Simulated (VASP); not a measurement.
# MgSe (ae) (F-43m) in VASP: single point with PBEsol

Aim: the single point of MgSe (ae) with PBEsol.

Program: VASP 6.6.1. These are calculated values, not measurements. Logs are shortened: lines on timing, memory, paths and dates and some standing lists are left out, and cuts for length are marked.

### 1 The cell of the first run

Symmetry: F-43m, No. 216, cubic system. Conventional cell: a = 5.937 Å, b = 5.937 Å, c = 5.937 Å, α = 90.00°, β = 90.00°, γ = 90.00°. Within 3.4 Å of Mg (site symmetry -43m) lie 4 Se at 2.57 Å. Se (site symmetry -43m) has 4 Mg at 2.57 Å within 3.4 Å.

### 2 Single point, PBEsol

Contents of INCAR:

```
PREC = Accurate
ENCUT = 600
EDIFF = 1E-6
ISMEAR = 0
SIGMA = 0.01
LREAL = F
LASPH = T
NELM = 120
ALGO = Normal
ISIF = 2
LWAVE = F
LCHARG = F
GGA = PS
NBANDS = 11
GGA_COMPAT = F
```

Contents of KPOINTS:

```
regular mesh
0
Gamma
  6 6 6
```

Contents of POSCAR:

```
MgSe
1.0
    0.0000000000      2.9685313219      2.9685313219
    2.9685313219      0.0000000000      2.9685313219
    2.9685313219      2.9685313219      0.0000000000
Mg Se
1 1
Direct
    0.0000000000      0.0000000000      0.0000000000
    0.2500000000      0.2500000000      0.2500000000
```

Potentials or basis: VASP PAW PBE potentials, release 64 (Mg, Se).

Started as:

```
cat potpaw_PBE.64/Mg/POTCAR potpaw_PBE.64/Se/POTCAR > POTCAR
mpirun -np 1 vasp_std > vasp.out
```

OUTCAR:

```text
PREC = Accurate
   ENCUT = 600
   EDIFF = 1E-6
   ISMEAR = 0
   LREAL = F
   LASPH = T
   NELM = 120
   ISIF = 2
   GGA = PS

 ion  position               nearest neighbor table
   1  0.000  0.000  0.000-   2 2.57   2 2.57   2 2.57   2 2.57
   2  0.250  0.250  0.250-   1 2.57   1 2.57   1 2.57   1 2.57

  LATTYP: Found a face centered cubic cell.
 ALAT       =     5.9370626438

  Lattice vectors:

 A1 = (   0.0000000000,   2.9685313219,   2.9685313219)
 A2 = (   2.9685313219,   0.0000000000,   2.9685313219)
 A3 = (   2.9685313219,   2.9685313219,   0.0000000000)

Analysis of symmetry for initial positions (statically):
=====================================================================
 Subroutine PRICEL returns:
 Original cell was already a primitive cell.

 Routine SETGRP: Setting up the symmetry group for a
 face centered cubic supercell.

 Subroutine GETGRP returns: Found 24 space group operations
 (whereof 24 operations were pure point group operations)
 out of a pool of 48 trial point group operations.

The static configuration has the point symmetry T_d .

Analysis of symmetry for dynamics (positions and initial velocities):
=====================================================================
 Subroutine PRICEL returns:
 Original cell was already a primitive cell.

 Routine SETGRP: Setting up the symmetry group for a
 face centered cubic supercell.

 Subroutine GETGRP returns: Found 24 space group operations
 (whereof 24 operations were pure point group operations)
 out of a pool of 48 trial point group operations.

The dynamic configuration has the point symmetry T_d .

 Subroutine INISYM returns: Found 24 space group operations
 (whereof 24 operations are pure point group operations),
 and found     1 'primitive' translations

----------------------------------------------------------------------------------------

                                     Primitive cell

  volume of cell :      52.3185

  direct lattice vectors                    reciprocal lattice vectors
     0.000000000  2.968531322  2.968531322    -0.168433459  0.168433459  0.168433459
     2.968531322  0.000000000  2.968531322     0.168433459 -0.168433459  0.168433459
     2.968531322  2.968531322  0.000000000     0.168433459  0.168433459 -0.168433459

  length of vectors
     4.198137256  4.198137256  4.198137256     0.291735309  0.291735309  0.291735309

  position of ions in fractional coordinates (direct lattice)
     0.000000000  0.000000000  0.000000000
     0.250000000  0.250000000  0.250000000

  ion indices of the primitive-cell ions
   primitive index   ion index
                 1           1
                 2           2

----------------------------------------------------------------------------------------

 KPOINTS: regular mesh

Automatic generation of k-mesh.
 Grid dimensions read from file:
 generate k-points for:    6    6    6

 Generating k-lattice:

  Cartesian coordinates                     Fractional coordinates (reciprocal lattice)
    -0.028072243  0.028072243  0.028072243     0.166666667  0.000000000  0.000000000
     0.028072243 -0.028072243  0.028072243     0.000000000  0.166666667  0.000000000
     0.028072243  0.028072243 -0.028072243     0.000000000  0.000000000  0.166666667

  Length of vectors
     0.048622552  0.048622552  0.048622552

  Shift w.r.t. Gamma in fractional coordinates (k-lattice)
     0.000000000  0.000000000  0.000000000

 Subroutine IBZKPT returns following result:
 ===========================================

 Found     16 irreducible k-points:

 Following reciprocal coordinates:
            Coordinates               Weight
  0.000000  0.000000  0.000000      1.000000
  0.166667  0.000000  0.000000      8.000000
  0.333333  0.000000  0.000000      8.000000
  0.500000  0.000000  0.000000      4.000000
  0.166667  0.166667  0.000000      6.000000
  0.333333  0.166667  0.000000     24.000000
[... 8 lines left out ...]
 -0.333333  0.333333  0.166667     24.000000
 -0.333333  0.500000  0.166667     12.000000
   k-points           NKPTS =     16   k-points in BZ     NKDIM =     16   number of bands    NBANDS=     11
   number of dos      NEDOS =    301   number of ions     NIONS =      2
   total plane-waves  NPLWV =  46656
   dimension x,y,z NGX =    36 NGY =   36 NGZ =   36
   dimension x,y,z NGXF=    72 NGYF=   72 NGZF=   72
   ions per type =               1   1
   NGX,Y,Z   is equivalent  to a cutoff of  14.26, 14.26, 14.26 a.u.
   NGXF,Y,Z  is equivalent  to a cutoff of  28.51, 28.51, 28.51 a.u.
 SYSTEM =  unknown system
   PREC   = accura    normal or accurate (medium, high low for compatibility)
   ISTART =      0    job   : 0-new  1-cont  2-samecut
   ICHARG =      2    charge: 1-file 2-atom 10-const
   ISPIN  =      1    spin polarized calculation?
   LNONCOLLINEAR =      F non collinear calculations
   LSORBIT =      F    spin-orbit coupling
   LASPH  =      T    aspherical Exc in radial PAW
   ENCUT  =  600.0 eV  44.10 Ry    6.64 a.u.   8.38  8.38  8.38*2*pi/ulx,y,z
   NELM   =    120;   NELMIN=  2; NELMDL= -5     # of ELM steps
   EDIFF  = 0.1E-05   stopping-criterion for ELM
   LREAL  =      F    real-space projection
   EDIFFG = 0.1E-04   stopping-criterion for IOM
   NSW    =      0    number of steps for IOM
   IBRION =     -1    ionic relax: 0-MD 1-quasi-New 2-CG
   NFREE  =      0    steps in history (QN), initial steepest desc. (CG)
   ISIF   =      2    stress and relaxation
   ISYM   =      2    0-nonsym 1-usesym 2-fastsym
   POTIM  = 0.5000    time-step for ionic-motion
   TEBEG  =    0.0;   TEEND  =   0.0 temperature during run
   PSTRESS=    0.0 pullay stress
   NELECT =       8.0000    total number of electrons
   NUPDOWN=      -1.0000    fix difference up-down
   EMIN   =  10.00;   EMAX   =-10.00  energy-range for DOS
   EFERMI =   0.00;   METHOD = LEGACY
   ISMEAR =     0;   SIGMA  =   0.01  broadening in eV -4-tet -1-fermi 0-gaus
   EFERMI_NEDOS =   21; number of points for ismear=-14 and -15
   IALGO  =     38    algorithm
   IMIX   =      4    mixing-type and parameters
     AMIX     =   0.40;   BMIX     =  1.00
     AMIX_MAG =   1.60;   BMIX_MAG =  1.00
  volume/ion in A,a.u.               =      26.16       176.53
  Fermi-wavevector in a.u.,A,eV,Ry     =   0.875427  1.654317 10.427126  0.766372
  Thomas-Fermi vector in A             =   1.995096
   LORBIT       =      0    0 simple, 1 ext, 2 COOP (PROOUT), +10 PAW based schemes
   GGA     = PS    functional components
   LHFCALC =     F    Hartree Fock is set to
   AEXX    =    0.0000 exact exchange contribution
   IVDW    =     0    specifies the selected vdW correction
   LEPSILON=     F    determine dielectric tensor
   LRPA    =     F    only Hartree local field effects (RPA)
 non-spin polarized calculation
 Gauss-broadening in eV      SIGMA  =   0.01
  energy-cutoff  :      600.00
  volume of cell :       52.32
 maximum number of plane-waves:      1807
 NGX is ok and might be reduce to    36
   NGX = 17   NGY = 17   NGZ = 17

 number of electron       8.0000000 magnetization

 Free energy of the ion-electron system (eV)
  ---------------------------------------------------
  ext. energy  EPLUGINS =         0.00000000
  ---------------------------------------------------
  free energy    TOTEN  =        -8.00494136 eV

  energy without entropy =       -8.00494136  energy(sigma->0) =       -8.00494136

 E-fermi :   0.6867     XC(G=0):  -8.3724

 val. band max:        0.6105184646   @ k =   0.0000   0.0000   0.0000
 cond. band min:       3.1320626614   @ k =   0.0000   0.0000   0.0000
 fundamental gap:      2.5215441968
 Fermi energy:         0.6867194480

 k-point     1 :       0.0000    0.0000    0.0000
  band No.  band energies     occupation
      1     -11.0292      2.00000
      2       0.6105      2.00000
      3       0.6105      2.00000
      4       0.6105      2.00000
      5       3.1321      0.00000
      6       7.6788      0.00000
      7       7.6788      0.00000
      8       7.6788      0.00000
      9      10.8687      0.00000
     10      10.8687      0.00000
     11      12.1800      0.00000

 k-point     2 :       0.1667    0.0000    0.0000
  band No.  band energies     occupation
      1     -10.9012      2.00000
      2      -0.6005      2.00000
      3       0.5077      2.00000
      4       0.5077      2.00000
      5       4.2367      0.00000
      6       7.4794      0.00000
      7       7.9343      0.00000
      8       7.9343      0.00000
      9      10.1488      0.00000
     10      10.1488      0.00000
     11      11.8386      0.00000

 k-point     3 :       0.3333    0.0000    0.0000
  band No.  band energies     occupation
      1     -10.6189      2.00000
      2      -2.0644      2.00000
      3       0.3235      2.00000
      4       0.3235      2.00000
      5       4.8101      0.00000
      6       7.7316      0.00000
      7       7.7316      0.00000
      8       8.2012      0.00000
      9      11.0161      0.00000
     10      11.0161      0.00000
     11      11.2166      0.00000

 k-point     4 :       0.5000    0.0000    0.0000
  band No.  band energies     occupation
      1     -10.4613      2.00000
      2      -2.6518      2.00000
      3       0.2400      2.00000
      4       0.2400      2.00000
      5       4.7547      0.00000
      6       7.4721      0.00000
      7       7.4721      0.00000
      8       8.6383      0.00000
      9      12.0744      0.00000
     10      13.3884      0.00000
     11      13.3884      0.00000
[... 127 lines left out ...]
 k-point    14 :       0.5000    0.3333    0.1667
  band No.  band energies     occupation
      1     -10.4267      2.00000
      2      -1.9999      2.00000
      3      -0.8112      2.00000
      4      -0.1590      2.00000
      5       5.6974      0.00000
      6       6.8154      0.00000
      7       7.3448      0.00000
      8       9.7116      0.00000
      9      10.4931      0.00000
     10      12.8391      0.00000
     11      14.2876      0.00000

 k-point    15 :      -0.3333    0.3333    0.1667
  band No.  band energies     occupation
      1     -10.3200      2.00000
      2      -2.1006      2.00000
      3      -1.1725      2.00000
      4      -0.3727      2.00000
      5       5.8298      0.00000
      6       6.7872      0.00000
      7       8.3836      0.00000
      8       9.1891      0.00000
      9      10.6363      0.00000
     10      12.6479      0.00000
     11      14.2283      0.00000

 k-point    16 :      -0.3333    0.5000    0.1667
  band No.  band energies     occupation
      1     -10.2717      2.00000
      2      -2.0761      2.00000
      3      -1.0539      2.00000
      4      -0.7528      2.00000
      5       5.0504      0.00000
      6       6.6843      0.00000
      7       8.9923      0.00000
      8       9.4142      0.00000
      9      11.9909      0.00000
     10      13.4726      0.00000
     11      14.1284      0.00000

------------------------ aborting loop because EDIFF is reached ----------------------------------------

  FORCE on cell =-STRESS in cart. coord.  units (eV):
  Direction    XX          YY          ZZ          XY          YZ          ZX
  --------------------------------------------------------------------------------------
  -------------------------------------------------------------------------------------
  Total        0.0011947      0.0011947      0.0011947     -0.0000000      0.0000000     -0.0000000
  in kB        0.0365853      0.0365853      0.0365853     -0.0000000      0.0000000     -0.0000000
  external PRESSURE =       0.0365853 kB  Pullay stress =       0.0000000 kB

 VOLUME and BASIS-vectors are now :
 -----------------------------------------------------------------------------
  energy-cutoff  :      600.00
  volume of cell :       52.32
      direct lattice vectors                 reciprocal lattice vectors
     0.000000000  2.968531322  2.968531322    -0.168433459  0.168433459  0.168433459
     2.968531322  0.000000000  2.968531322     0.168433459 -0.168433459  0.168433459
     2.968531322  2.968531322  0.000000000     0.168433459  0.168433459 -0.168433459

 POSITION                                       TOTAL-FORCE (eV/Angst)
 -----------------------------------------------------------------------------------
      0.00000      0.00000      0.00000         0.000000      0.000000      0.000000
      1.48427      1.48427      1.48427        -0.000000     -0.000000     -0.000000
 -----------------------------------------------------------------------------------
    total drift:                                0.000000      0.000000      0.000000

  FREE ENERGIE OF THE ION-ELECTRON SYSTEM (eV)
  ---------------------------------------------------
  free  energy   TOTEN  =        -8.0049413607 eV

  energy  without entropy=       -8.0049413607  energy(sigma->0) =       -8.00494136
```

Run time: 7.7 s. Hardware: 1 thread of Intel Xeon Platinum 8559C (Emerald Rapids), shared host; peak memory 0.2 GiB.

What came out:

| Property | Result |
| --- | --- |
| Free energy | -8.0049 eV |
| Pressure | 0.0 GPa |
| Band gap on the k mesh | 2.52 eV, direct |

Caveat: the PAW data sets were made with another functional, which shifts forces and pressure a little.
